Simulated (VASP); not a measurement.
Write the native input for VASP 6.6.1 that does the following.

```yaml
Task: relaxation of cell and atoms
Functional: PBE
Potentials_or_basis: VASP PAW PBE potentials, release 64 (Si, Cl)
Cutoff: 500 eV
k_mesh: 4 × 4 × 3
Occupations: gaussian, width 0.2 eV
Spin: no spin polarisation
Dipole_correction: no
Further_INCAR_settings: ALGO = Normal; EDIFF = 1e-07; IBRION = 2; EDIFFG = -0.08; NSW = 36; ISIF = 3
```

The structure of Si3Cl2 lies in POSCAR:

```
Si3Cl2
1.0
    4.5020721700      0.0000000000      0.0000000000
   -2.2510360900      3.8989088700      0.0000000000
    0.0000000000      0.0000000000      5.5283814900
Si Cl
3 2
Direct
    0.0000000000      0.0000000000      0.7454000100
    0.0000000000      0.0000000000      0.2545999900
    0.6666666700      0.3333333300      0.0000000000
    0.6666666700      0.3333333300      0.5000000000
    0.3333333300      0.6666666700      0.0000000000
```

The cell was generated, and may not be a known phase.

These files were run (other wordings do the same):

INCAR

```
PREC = Accurate ; ENCUT = 500
EDIFF = 1E-7 ; ISMEAR = 0
SIGMA = 0.2 ; LREAL = False
LASPH = True ; NELM = 120
ALGO = Normal ; ISIF = 3
LWAVE = False ; LCHARG = False
GGA = PE ; IBRION = 2
NSW = 36 ; EDIFFG = -0.08
GGA_COMPAT = False ; NELMIN = 4
```

KPOINTS

```
Automatic mesh
0
Gamma
  4 4 3
```

Potentials or basis: VASP PAW PBE potentials, release 64 (Si, Cl).

Run with:

```sh
$ cat potpaw_PBE.64/Si/POTCAR potpaw_PBE.64/Cl/POTCAR > POTCAR
$ mpirun -np 1 vasp_std > vasp.out
```

Results of the run:

```
Relaxed volume                        : 22.65 Å³/atom
Relaxed cell                          : a = 5.197 Å, b = 5.197 Å, c = 4.841 Å, α = 90.00°, β = 90.00°, γ = 120.00°
Space group after relaxing (to 0.1 Å) : P-6m2 (No. 187)
Energy gained by relaxing             : 156.1 meV/atom
Ionic steps                           : 18
Pressure after relaxing               : -0.3 GPa
Largest force after relaxing          : 0.014 eV/Å
Band gap on the k mesh                : zero (bands 13 and 14 overlap by 1.55 eV)
```

Caveat: the k points lie up to 0.43 Å⁻¹ apart in the final cell, too coarse for converged energies and pressures of a metal; the volume moved by over 15 % at a fixed basis, so the end points are rough.

Run time: 3.7 min on 1 thread of Intel Xeon 8481C, on a shared host, peak memory 0.21 GiB.
